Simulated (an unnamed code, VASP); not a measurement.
# One calculation of ScGa5S, two programs

INCAR

```
SYSTEM = ScGa5S
PREC = Accurate
ENCUT = 600
EDIFF = 1E-6
ISMEAR = 0
SIGMA = 0.2
LREAL = .False.
LASPH = .True.
NELM = 60
ALGO = Normal
ISIF = 3
LWAVE = .False.
LCHARG = .False.
GGA = PE
IBRION = 2
NSW = 36
EDIFFG = -0.08
```

KPOINTS

```
regular mesh
0
Gamma
  4 4 3
  0 0 0
```

File POSCAR:

```
ScGa5S
1.0
    4.0591770000      0.0000000000      0.0000000000
    0.0000000000      4.0591770000      0.0000000000
    0.0000000000      0.0000000000      7.2735063400
Sc Ga S
1 5 1
Direct
    0.0000000000      0.0000000000      0.0000000000
    0.5000000000      0.5000000000      0.0000000000
    0.5000000000      0.0000000000      0.7003319900
    0.0000000000      0.5000000000      0.7003319900
    0.5000000000      0.0000000000      0.2996680100
    0.0000000000      0.5000000000      0.2996680100
    0.5000000000      0.5000000000      0.5000000000
```

Input for the unnamed code:

```yaml
crystal:
  lattice:
    - [4.059177, 0.0, 0.0]
    - [0.0, 4.059177, 0.0]
    - [0.0, 0.0, 7.27350634]
  atoms:
    - { symbol: Sc, position: [0.0, 0.0, 0.0] }
    - { symbol: Ga, position: [0.5, 0.5, 0.0] }
    - { symbol: Ga, position: [0.5, 0.0, 0.70033199] }
    - { symbol: Ga, position: [0.0, 0.5, 0.70033199] }
    - { symbol: Ga, position: [0.5, 0.0, 0.29966801] }
    - { symbol: Ga, position: [0.0, 0.5, 0.29966801] }
    - { symbol: S, position: [0.5, 0.5, 0.5] }
basis:
  ecutwfc: 420
kpoints:
  mp_grid: { grid: [4, 4, 3] }
hamiltonian:
  xc: pbe
scf:
  occupations: { method: gaussian, width: 0.2 }
  lower_state_search: "off"
output:
  forces: true
  stress: true
  eigenvalues: true
relax:
  adjacent_minimum: "off"
  f_tol: 0.08
  max_steps: 16
  cell: { stress_tol: 0.8 }
```

Change from the starting cell: species swapped into the SnPPt5 type (P4/mmm, No. 123).

Alike in both runs: task relaxation of cell and atoms; functional PBE; k mesh 4 × 4 × 3; occupations gaussian, width 0.2 eV; no spin polarisation.

|  | VASP | unnamed code |
| --- | --- | --- |
| version | VASP 6.6.1 | unnamed code |
| potentials or method | VASP PAW PBE potentials, release 64 (Sc_sv, Ga_d, S) | scalar-relativistic, plane waves, PAW |
| plane-wave cutoff (eV) | 600 | 420 |
| valence electrons in the cell | 82 | 82 |

VASP gave:

```
gap on the k mesh at the Fermi level, each at its own relaxed structure (eV)  : none
relaxed volume (Å³/atom)                                                      : 19.00
relaxed length of the cell vector where the two differ most in proportion (Å) : 4.059
```

Task: What did the unnamed code give for the same quantities?

Result: gap on the k mesh at the Fermi level, each at its own relaxed structure (eV): none; relaxed volume (Å³/atom): 18.89; relaxed length of the cell vector where the two differ most in proportion (Å): 4.049.

A gap of «none» marks a metal or a gap that the smearing closes.

The k mesh is coarse, so the values compare programs but aren't converged.

How long it took:

- unnamed code: 31 s of wall time on 1 thread of an Arm Neoverse V1, started by `dft run input.yaml --threads 1 --pin off --max-ram 2560MiB --backend cpu --events-out ev --progress --plain --runs-dir out`.

Each time is that of a single run on a shared host, so it is rough. The unnamed code's time covers its whole relaxation, of 5 steps. The unnamed code was a development build.
